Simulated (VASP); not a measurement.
ZnIn2O4, 14 atoms in the cell. The structure is cubic, space group Fd-3m (No. 227). Conventional cell: a = 8.916 Å, b = 8.916 Å, c = 8.916 Å, α = 90.00°, β = 90.00°, γ = 90.00°. Within 2.8 Å of In (site symmetry -3m) lie 6 O at 2.14 Å. Within 2.9 Å of O (site symmetry 3m) lie 1 Zn at 2.08 Å and 3 In at 2.14 Å and 3 O at 2.90 Å. Zn (site symmetry -43m) has 4 O at 2.08 Å within 2.8 Å. 

| Quantity | Value |
| --- | --- |
| Program | VASP 6.6.1 |
| Task | single point |
| Functional | r2SCAN |
| Potentials or basis | VASP PAW PBE potentials, release 64 (In_d, O, Zn) |
| Cutoff | 520 eV |
| k mesh | 5 × 5 × 5 |
| Occupations | methfessel-paxton, width 0.0485 eV |
| Spin | no spin polarisation |
| Dipole correction | no |
| Further INCAR settings | ALGO = Normal; EDIFF = 1e-06; NBANDS = 75 |

Potentials or basis: VASP PAW PBE potentials, release 64 (In_d, O, Zn).

Launch:

```bash
$ cat potpaw_PBE.64/In_d/POTCAR potpaw_PBE.64/O/POTCAR potpaw_PBE.64/Zn/POTCAR > POTCAR
$ cp INCAR.step1 INCAR
$ mpirun -np 1 vasp_std > vasp.out
$ cp INCAR.step2 INCAR
$ mpirun -np 1 vasp_std > vasp.out
```

Hardware: 1 thread of Intel(R) Xeon(R) Platinum 8259CL CPU @ 2.50GHz (Skylake/Cascade Lake) (shared host).

Q: How long does it take, and how much memory?

A: Wall time 10 min on 1 thread of Intel(R) Xeon(R) Platinum 8259CL CPU @ 2.50GHz (Skylake/Cascade Lake) (shared host), peak memory 0.42 GiB. Counts: k points 10.
